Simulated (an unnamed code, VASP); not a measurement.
# Two plane-wave programs on B3I

```
B I
1.0
     3.77716    0.00000    0.00000
     0.00000    3.77716    0.00000
     0.00000    0.00000    3.77716
B I
3 1
Cartesian
  0.0000 1.8886 1.8886
  1.8886 0.0000 1.8886
  1.8886 1.8886 0.0000
  0.0000 0.0000 0.0000
```

Alike in both runs: task relaxation of cell and atoms; functional PBE; k mesh 12 × 12 × 12; occupations gaussian, width 0.1 eV; no spin polarisation.

|  | VASP | unnamed code |
| --- | --- | --- |
| version | VASP 6.6.1 | unnamed code |
| potentials or method | VASP PAW PBE potentials, release 64 (B, I) | scalar-relativistic, plane waves, PAW |
| plane-wave cutoff (eV) | 600 | 420 |
| valence electrons in the cell | 16 | 26 |

The unnamed code gave:

* gap on the k mesh at the Fermi level, each at its own relaxed structure (eV): none
* relaxed volume (Å³/atom): 13.47
* relaxed length of the cell vector where the two differ most in proportion (Å): 3.777

Q: What did VASP give for the same quantities?

A: gap on the k mesh at the Fermi level, each at its own relaxed structure (eV): none; relaxed volume (Å³/atom): 13.45; relaxed length of the cell vector where the two differ most in proportion (Å): 3.775.

A gap of «none» marks a metal or a gap that the smearing closes. VASP's potentials hold 16 valence electrons a cell and the unnamed code's 26, so a difference there can come from the potentials and not from the codes.

Neither program's run includes spin-orbit coupling.

Time and hardware:

|  | VASP | unnamed code |
| --- | --- | --- |
| wall time | not given | 9.8 s |
| run on | 1 core | 1 thread |
| processor | AMD EPYC 7R13 | Arm Neoverse V2 |
| launch command | `mpirun -np 1 vasp_std > vasp.out` | `dft run input.yaml --threads 1 --pin off --max-ram 2560MiB --backend cpu --events-out ev --progress --plain --runs-dir out` |

Each time is that of a single run on a host shared with other jobs, which can slow it. The unnamed code's time covers its whole relaxation, of 2 steps. The unnamed code was a development build. These times show the scale of the cost.
